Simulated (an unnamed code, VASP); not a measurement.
**ZnS3: VASP beside the unnamed code**

INCAR

```
  PREC = Accurate
  ENCUT = 600
  EDIFF = 1E-6
  ISMEAR = 0
  SIGMA = 0.1
  LREAL = False
  LASPH = True
  NELM = 80
  ALGO = Normal
  ISIF = 3
  LWAVE = False
  LCHARG = False
  GGA = PE
  IBRION = 2
  NSW = 90
  EDIFFG = -0.04
```

File KPOINTS:

```
Automatic mesh
0
Gamma
  6 6 2
```

POSCAR

```
ZnS3
1.0
    3.9404150700      0.0000000000      0.0000000000
   -1.9702075400      3.4124995500      0.0000000000
    0.0000000000      0.0000000000      7.7576353700
Zn S
1 3
Direct
    0.0000000000      0.0000000000      0.5000000000
    0.5000000000      0.0000000000      0.0000000000
    0.0000000000      0.5000000000      0.0000000000
    0.5000000000      0.5000000000      0.0000000000
```

Input for the unnamed code:

```yaml
crystal:
  lattice:
    - [3.94041507, 0.0, 0.0]
    - [-1.97020754, 3.41249955, 0.0]
    - [0.0, 0.0, 7.75763537]
  atoms:
    - { symbol: Zn, position: [0.0, 0.0, 0.5] }
    - { symbol: S, position: [0.5, 0.0, 0.0] }
    - { symbol: S, position: [0.0, 0.5, 0.0] }
    - { symbol: S, position: [0.5, 0.5, 0.0] }
basis:
  ecutwfc: 420
kpoints:
  mp_grid: { grid: [6, 6, 2] }
hamiltonian:
  xc: pbe
scf:
  occupations: { method: gaussian, width: 0.1 }
  lower_state_search: "off"
output:
  forces: true
  stress: true
  eigenvalues: true
relax:
  adjacent_minimum: "off"
  f_tol: 0.04
  max_steps: 70
  cell: { stress_tol: 0.4 }
```

Alike in both runs: task relaxation of cell and atoms; functional PBE; k mesh 6 × 6 × 2; occupations gaussian, width 0.1 eV; no spin polarisation.

|  | VASP | unnamed code |
| --- | --- | --- |
| version | VASP 6.6.1 | unnamed code |
| potentials or method | VASP PAW PBE potentials, release 64 (Zn, S), cutoff 600 eV | scalar-relativistic, plane waves, PAW |
| valence electrons in the cell | 30 | 30 |

The unnamed code gave:

| Quantity | Value |
| --- | --- |
| gap on the k mesh at the Fermi level, each at its own relaxed structure (eV) | none |
| relaxed volume (Å³/atom) | 21.94 |
| relaxed cell length with the largest relative difference (Å) | 4.788 |

**Question.** What did VASP give for the same quantities?

**Answer.** gap on the k mesh at the Fermi level, each at its own relaxed structure (eV): none; relaxed volume (Å³/atom): 21.86; relaxed cell length with the largest relative difference (Å): 4.781.

A gap of «none» marks a metal or a gap that the smearing closes.

The k mesh is coarse, so the values compare programs but aren't converged. Noted on VASP's run: the volume moved by over 15 %.

How long it took:

|  | VASP | unnamed code |
| --- | --- | --- |
| wall time | not given | 37 s |
| run on | 1 core | 1 thread |
| processor | Intel Xeon Platinum 8259CL (Skylake/Cascade Lake) | Intel Xeon at 2.7 GHz |
| launch command | `mpirun -np 1 vasp_std > vasp.out` | `dft run input.yaml --threads 1 --pin off --max-ram 2560MiB --backend cpu --events-out ev --progress --plain --runs-dir out` |

Each time is that of a single run on a shared host, so it is rough. The unnamed code's time covers its whole relaxation, of 17 steps. The unnamed code was a development build.
